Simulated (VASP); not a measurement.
The system is Hf2Nb.

```
Hf Nb
1.0
     0.00000    3.81378    3.81378
     3.81378    0.00000    3.81378
     3.81378    3.81378    0.00000
Hf Nb
4 2
Direct
  0.62500 0.62500 0.62500
  0.12500 0.62500 0.62500
  0.62500 0.62500 0.12500
  0.62500 0.12500 0.62500
  0.00000 0.00000 0.00000
  0.25000 0.25000 0.25000
```

| Quantity | Value |
| --- | --- |
| Program | VASP 6.6.1 |
| Task | relaxation of cell and atoms |
| Functional | PBE |
| Potentials or basis | VASP PAW PBE potentials, release 64 (Hf_pv, Nb_sv) |
| Cutoff | 600 eV |
| k mesh | 4 × 4 × 4 |
| Occupations | gaussian, width 0.1 eV |
| Spin | no spin polarisation |

At the start: pressure 20.3 GPa; volume 18.49 Å³/atom.

**Question.** Where does the relaxation end?

**Answer.** Over 3 steps the energy falls by 158.5 meV/atom and the volume is 21.32 Å³/atom (+15.3 %); space group Fd-3m (No. 227, to 0.1 Å) before and after.

Step by step:
```csv
step,energy change (eV),largest force (eV/Å),pressure (GPa),volume (Å³)
1,0.0000,0.0000,20.26,110.94
2,0.3805,0.0000,-13.77,152.87
3,-0.9508,0.0000,-0.16,127.94
```

Final structure:
```yaml
crystal:
  lattice:
    - [0.00000, 3.99933, 3.99933]
    - [3.99933, 0.00000, 3.99933]
    - [3.99933, 3.99933, 0.00000]
  atoms:
    - { symbol: Hf, position: [0.62500, 0.62500, 0.62500] }
    - { symbol: Hf, position: [0.12500, 0.62500, 0.62500] }
    - { symbol: Hf, position: [0.62500, 0.62500, 0.12500] }
    - { symbol: Hf, position: [0.62500, 0.12500, 0.62500] }
    - { symbol: Nb, position: [0.00000, 0.00000, 0.00000] }
    - { symbol: Nb, position: [0.25000, 0.25000, 0.25000] }
```

Caveat: the volume moved by over 15 % at a fixed basis, so the end points are rough.

Run time: the PBE cell relaxation behind this (6 atoms in its input) needed 15 min (wall time) on one MPI rank of Intel Xeon 6975P-C (Granite Rapids). Launch command: `mpirun -np 1 vasp_std > vasp.out`. The host was shared with other jobs.
